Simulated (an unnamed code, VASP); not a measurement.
Two plane-wave programs on Pd

```
Pd
1.0
     0.00000    1.93344    1.93344
     1.93344    0.00000    1.93344
     1.93344    1.93344    0.00000
Pd
1
Direct
  0.00000 0.00000 0.00000
```

Alike in both runs: task single point; functional BHLYP; k mesh 6 × 6 × 6; occupations fermi-dirac, width 0.05 eV; no spin polarisation.

|  | VASP | unnamed code |
| --- | --- | --- |
| version | VASP 6.6.1 | unnamed code |
| potentials or method | VASP PAW PBE potentials, release 64 (Pd) | unnamed-code PAW |
| plane-wave cutoff (eV) | 520 | 420 |
| valence electrons in the cell | 10 | 18 |

VASP gave:

```
gap on the k mesh at the Fermi level (eV) : none
pressure (GPa)                            : 11.8
```

**Question.** Which values does the unnamed code return?

**Answer.** gap on the k mesh at the Fermi level (eV): none; pressure (GPa): 10.9.

VASP's potentials were made for PBE, not for BHLYP. A gap of «none» marks a metal or a gap that the smearing closes. VASP's potentials hold 10 valence electrons a cell and the unnamed code's 18, so a difference there can come from the potentials and not from the codes.

The k mesh is coarse, so the values compare programs but aren't converged.

Cost of the runs:

|  | VASP | unnamed code |
| --- | --- | --- |
| wall time | not given | 8.3 s |
| run on | 1 core | 2 threads |
| processor | Intel Xeon Platinum 8259CL (Skylake/Cascade Lake) | Intel Xeon Platinum 8259CL (Skylake/Cascade Lake) |
| launch command | `mpirun -np 1 vasp_std > vasp.out` | `dft run input.yaml --threads 2 --pin off --max-ram 5632MiB --backend cpu --events-out ev --progress --plain --runs-dir out` |

Each run was timed once on a shared host, so it is rough. A run may also have computed things that aren't shown. The unnamed code was a development build.
